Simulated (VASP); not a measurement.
# Rb2Re (P6/mmm) in VASP: single point with PBE

Aim: the single point of Rb2Re with PBE.

All numbers are computed with VASP 6.6.1; they aren't measurements. Logs are shortened: lines on timing, memory, paths and dates and some standing lists are left out, and cuts for length are marked.

## (1) The cell of the first run

The structure is hexagonal, space group P6/mmm (No. 191). Conventional cell: a = 6.139 Å, b = 6.139 Å, c = 2.857 Å, α = 90.00°, β = 90.00°, γ = 120.00°. Within 3.9 Å of Rb (site symmetry -6m2) lie 5 Rb at 2.86 to 3.54 Å and 6 Re at 3.82 Å. Re (site symmetry 6/mmm) has 2 Re at 2.86 Å and 12 Rb at 3.82 Å within 3.9 Å.

## (2) Single point, PBE

Input file INCAR:

```
  PREC = Accurate
  ENCUT = 560
  EDIFF = 1E-6
  ISMEAR = 0
  SIGMA = 0.1
  LREAL = False
  LASPH = True
  NELM = 120
  ALGO = Normal
  ISIF = 2
  LWAVE = False
  LCHARG = False
  GGA = PE
  NBANDS = 24
  GGA_COMPAT = False
```

Input file KPOINTS:

```
Automatic mesh
0
Gamma
  12 12 16
```

Input file POSCAR:

```
Rb2Re
1.0
    6.1394788611      0.0000000000      0.0000000000
   -3.0697394305      5.3169446597      0.0000000000
    0.0000000000      0.0000000000      2.8572071155
Rb Re
2 1
Direct
    0.3333333333      0.6666666667      0.5000000000
    0.6666666667      0.3333333333      0.5000000000
    0.0000000000      0.0000000000      0.0000000000
```

Potentials or basis: VASP PAW PBE potentials, release 64 (Rb_sv, Re_sv_GW).

On the command line:

```console
$ cat potpaw_PBE.64/Rb_sv/POTCAR potpaw_PBE.64/Re_sv_GW/POTCAR > POTCAR
$ mpirun -np 1 vasp_std > vasp.out
```

OUTCAR:

```text
PREC = Accurate
   ENCUT = 560
   EDIFF = 1E-6
   ISMEAR = 0
   LREAL = False
   LASPH = True
   NELM = 120
   ISIF = 2
   GGA = PE

 ion  position               nearest neighbor table
   1  0.333  0.667  0.500-   2 3.54   2 3.54   2 3.54   3 3.82   3 3.82   3 3.82   3 3.82   3 3.82
                             3 3.82   2 4.55   2 4.55   2 4.55   2 4.55   2 4.55   2 4.55
   2  0.667  0.333  0.500-   1 3.54   1 3.54   1 3.54   3 3.82   3 3.82   3 3.82   3 3.82   3 3.82
                             3 3.82   1 4.55   1 4.55   1 4.55   1 4.55   1 4.55   1 4.55
   3  0.000  0.000  0.000-   1 3.82   2 3.82   1 3.82   2 3.82   1 3.82   1 3.82   2 3.82   2 3.82
                             2 3.82   2 3.82   1 3.82   1 3.82

  LATTYP: Found a hexagonal cell.
 ALAT       =     6.1394788611
 C/A-ratio  =     0.4653826783

  Lattice vectors:

 A1 = (   6.1394788611,   0.0000000000,   0.0000000000)
 A2 = (  -3.0697394305,   5.3169446597,   0.0000000000)
 A3 = (   0.0000000000,   0.0000000000,   2.8572071155)

Analysis of symmetry for initial positions (statically):
=====================================================================
 Subroutine PRICEL returns:
 Original cell was already a primitive cell.

 Routine SETGRP: Setting up the symmetry group for a
 hexagonal supercell.

 Subroutine GETGRP returns: Found 24 space group operations
 (whereof 24 operations were pure point group operations)
 out of a pool of 24 trial point group operations.

The static configuration has the point symmetry D_6h.

Analysis of symmetry for dynamics (positions and initial velocities):
=====================================================================
 Subroutine PRICEL returns:
 Original cell was already a primitive cell.

 Routine SETGRP: Setting up the symmetry group for a
 hexagonal supercell.

 Subroutine GETGRP returns: Found 24 space group operations
 (whereof 24 operations were pure point group operations)
 out of a pool of 24 trial point group operations.

The dynamic configuration has the point symmetry D_6h.

 Subroutine INISYM returns: Found 24 space group operations
 (whereof 24 operations are pure point group operations),
 and found     1 'primitive' translations

----------------------------------------------------------------------------------------

                                     Primitive cell

  volume of cell :      93.2686

  direct lattice vectors                    reciprocal lattice vectors
     6.139478861  0.000000000  0.000000000     0.162880274  0.094038970  0.000000000
    -3.069739430  5.316944660  0.000000000     0.000000000  0.188077940  0.000000000
     0.000000000  0.000000000  2.857207116     0.000000000  0.000000000  0.349992129

  length of vectors
     6.139478861  6.139478861  2.857207116     0.188077940  0.188077940  0.349992129

  position of ions in fractional coordinates (direct lattice)
     0.333333333  0.666666667  0.500000000
     0.666666667  0.333333333  0.500000000
     0.000000000  0.000000000  0.000000000

  ion indices of the primitive-cell ions
   primitive index   ion index
                 1           1
                 2           2
                 3           3

----------------------------------------------------------------------------------------

 KPOINTS: Automatic mesh

Automatic generation of k-mesh.
 Grid dimensions read from file:
 generate k-points for:   12   12   16

 Generating k-lattice:

  Cartesian coordinates                     Fractional coordinates (reciprocal lattice)
     0.013573356  0.007836581  0.000000000     0.083333333 -0.000000000  0.000000000
     0.000000000  0.015673162  0.000000000     0.000000000  0.083333333  0.000000000
     0.000000000  0.000000000  0.021874508     0.000000000  0.000000000  0.062500000

  Length of vectors
     0.015673162  0.015673162  0.021874508

  Shift w.r.t. Gamma in fractional coordinates (k-lattice)
     0.000000000  0.000000000  0.000000000

 Subroutine IBZKPT returns following result:
 ===========================================

 Found    171 irreducible k-points:

 Following reciprocal coordinates:
            Coordinates               Weight
  0.000000  0.000000  0.000000      1.000000
  0.083333  0.000000  0.000000      6.000000
  0.166667  0.000000  0.000000      6.000000
  0.250000  0.000000  0.000000      6.000000
  0.333333 -0.000000  0.000000      6.000000
  0.416667 -0.000000  0.000000      6.000000
[... 16 lines left out ...]
  0.250000  0.000000  0.062500     12.000000
  0.333333 -0.000000  0.062500     12.000000
 [... further k-points ...]
   k-points           NKPTS =    171   k-points in BZ     NKDIM =    171   number of bands    NBANDS=     24
   number of dos      NEDOS =    301   number of ions     NIONS =      3
   total plane-waves  NPLWV =  55296
   dimension x,y,z NGX =    48 NGY =   48 NGZ =   24
   dimension x,y,z NGXF=    96 NGYF=   96 NGZF=   48
   ions per type =               2   1
   NGX,Y,Z   is equivalent  to a cutoff of  13.00, 13.00, 13.96 a.u.
   NGXF,Y,Z  is equivalent  to a cutoff of  26.00, 26.00, 27.93 a.u.
 SYSTEM =  unknown system
   PREC   = accura    normal or accurate (medium, high low for compatibility)
   ISTART =      0    job   : 0-new  1-cont  2-samecut
   ICHARG =      2    charge: 1-file 2-atom 10-const
   ISPIN  =      1    spin polarized calculation?
   LNONCOLLINEAR =      F non collinear calculations
   LSORBIT =      F    spin-orbit coupling
   LASPH  =      T    aspherical Exc in radial PAW
   ENCUT  =  560.0 eV  41.16 Ry    6.42 a.u.  11.85 11.85  5.51*2*pi/ulx,y,z
   NELM   =    120;   NELMIN=  2; NELMDL= -5     # of ELM steps
   EDIFF  = 0.1E-05   stopping-criterion for ELM
   LREAL  =      F    real-space projection
   EDIFFG = 0.1E-04   stopping-criterion for IOM
   NSW    =      0    number of steps for IOM
   IBRION =     -1    ionic relax: 0-MD 1-quasi-New 2-CG
   NFREE  =      0    steps in history (QN), initial steepest desc. (CG)
   ISIF   =      2    stress and relaxation
   ISYM   =      2    0-nonsym 1-usesym 2-fastsym
   POTIM  = 0.5000    time-step for ionic-motion
   TEBEG  =    0.0;   TEEND  =   0.0 temperature during run
   PSTRESS=    0.0 pullay stress
   NELECT =      33.0000    total number of electrons
   NUPDOWN=      -1.0000    fix difference up-down
   EMIN   =  10.00;   EMAX   =-10.00  energy-range for DOS
   EFERMI =   0.00;   METHOD = LEGACY
   ISMEAR =     0;   SIGMA  =   0.10  broadening in eV -4-tet -1-fermi 0-gaus
   EFERMI_NEDOS =   21; number of points for ismear=-14 and -15
   IALGO  =     38    algorithm
   IMIX   =      4    mixing-type and parameters
     AMIX     =   0.40;   BMIX     =  1.00
     AMIX_MAG =   1.60;   BMIX_MAG =  1.00
  volume/ion in A,a.u.               =      31.09       209.80
  Fermi-wavevector in a.u.,A,eV,Ry     =   1.157891  2.188097 18.241489  1.340712
  Thomas-Fermi vector in A             =   2.294498
   LORBIT       =      0    0 simple, 1 ext, 2 COOP (PROOUT), +10 PAW based schemes
   GGA     = PE    functional components
   LHFCALC =     F    Hartree Fock is set to
   AEXX    =    0.0000 exact exchange contribution
   IVDW    =     0    specifies the selected vdW correction
   LEPSILON=     F    determine dielectric tensor
   LRPA    =     F    only Hartree local field effects (RPA)
 non-spin polarized calculation
 Gauss-broadening in eV      SIGMA  =   0.10
  energy-cutoff  :      560.00
  volume of cell :       93.27
 maximum number of plane-waves:      2838
 NGX is ok and might be reduce to    48

 number of electron      33.0000001 magnetization

 Free energy of the ion-electron system (eV)
  ---------------------------------------------------
  ext. energy  EPLUGINS =         0.00000000
  ---------------------------------------------------
  free energy    TOTEN  =       -10.31278195 eV

  energy without entropy =      -10.28187303  energy(sigma->0) =      -10.29732749

 E-fermi :   3.3496     XC(G=0):  -9.1777

 val. band max:        3.3484130210   @ k =   0.3333   0.2500   0.3125
 cond. band min:       3.3521916792   @ k =   0.2500   0.0000   0.4375
 fundamental gap:      0.0037786583
 Fermi energy:         3.3496251434

 k-point     1 :       0.0000    0.0000    0.0000
  band No.  band energies     occupation
      1     -75.9412      2.00000
      2     -37.6875      2.00000
      3     -37.6875      2.00000
      4     -37.5835      2.00000
      5     -25.3588      2.00000
      6     -25.2023      2.00000
[... 16 lines left out ...]
     23       7.4024      0.00000
     24       7.4024      0.00000

 k-point     2 :       0.0833    0.0000    0.0000
  band No.  band energies     occupation
      1     -75.9411      2.00000
      2     -37.6874      2.00000
      3     -37.6874      2.00000
      4     -37.5835      2.00000
      5     -25.3565      2.00000
      6     -25.2047      2.00000
[... 16 lines left out ...]
     23       7.3447      0.00000
     24       7.4328      0.00000

 k-point     3 :       0.1667    0.0000    0.0000
  band No.  band energies     occupation
      1     -75.9411      2.00000
      2     -37.6875      2.00000
      3     -37.6874      2.00000
      4     -37.5835      2.00000
      5     -25.3497      2.00000
      6     -25.2117      2.00000
[... 16 lines left out ...]
     23       7.1978      0.00000
     24       7.4574      0.00000
[... 514 lines left out ...]
 k-point    23 :       0.2500    0.0000    0.0625
  band No.  band energies     occupation
      1     -75.9403      2.00000
      2     -37.6860      2.00000
      3     -37.6859      2.00000
      4     -37.6002      2.00000
      5     -25.3141      2.00000
      6     -25.1981      2.00000
[... 16 lines left out ...]
     23       7.0684      0.00000
     24       7.6593      0.00000

 k-point    24 :       0.3333   -0.0000    0.0625
  band No.  band energies     occupation
      1     -75.9403      2.00000
      2     -37.6860      2.00000
      3     -37.6858      2.00000
      4     -37.6002      2.00000
      5     -25.3011      2.00000
      6     -25.2113      2.00000
[... 16 lines left out ...]
     23       7.1541      0.00000
     24       7.6238      0.00000

 [... further k-points ...]

------------------------ aborting loop because EDIFF is reached ----------------------------------------

  FORCE on cell =-STRESS in cart. coord.  units (eV):
  Direction    XX          YY          ZZ          XY          YZ          ZX
  --------------------------------------------------------------------------------------
  -------------------------------------------------------------------------------------
  Total       -0.0950827     -0.0950827      0.0693867     -0.0000000     -0.0000000      0.0000000
  in kB       -1.6333403     -1.6333403      1.1919323     -0.0000000     -0.0000000      0.0000000
  external PRESSURE =      -0.6915828 kB  Pullay stress =       0.0000000 kB

 VOLUME and BASIS-vectors are now :
 -----------------------------------------------------------------------------
  energy-cutoff  :      560.00
  volume of cell :       93.27
      direct lattice vectors                 reciprocal lattice vectors
     6.139478861  0.000000000  0.000000000     0.162880274  0.094038970  0.000000000
    -3.069739430  5.316944660  0.000000000     0.000000000  0.188077940  0.000000000
     0.000000000  0.000000000  2.857207116     0.000000000  0.000000000  0.349992129

 POSITION                                       TOTAL-FORCE (eV/Angst)
 -----------------------------------------------------------------------------------
     -0.00000      3.54463      1.42860        -0.000000      0.000000     -0.000000
      3.06974      1.77231      1.42860         0.000000     -0.000000      0.000000
      0.00000      0.00000      0.00000        -0.000000      0.000000      0.000000
 -----------------------------------------------------------------------------------
    total drift:                               -0.000000      0.000000     -0.000000

  FREE ENERGIE OF THE ION-ELECTRON SYSTEM (eV)
  ---------------------------------------------------
  free  energy   TOTEN  =       -10.3127819493 eV

  energy  without entropy=      -10.2818730336  energy(sigma->0) =      -10.29732749
```

Run time: 8.6 min. Hardware: 1 thread of Intel Xeon Platinum 8375C at 2.90GHz (Ice Lake), shared host; peak memory 0.53 GiB.

What came out:

```
Free energy            : -10.3128 eV
Pressure               : -0.1 GPa
Band gap on the k mesh : zero (an odd number of electrons rules out a gap without spin polarisation)
```

Caveat: spin-orbit coupling is left out, which moves the levels of the heavy elements.
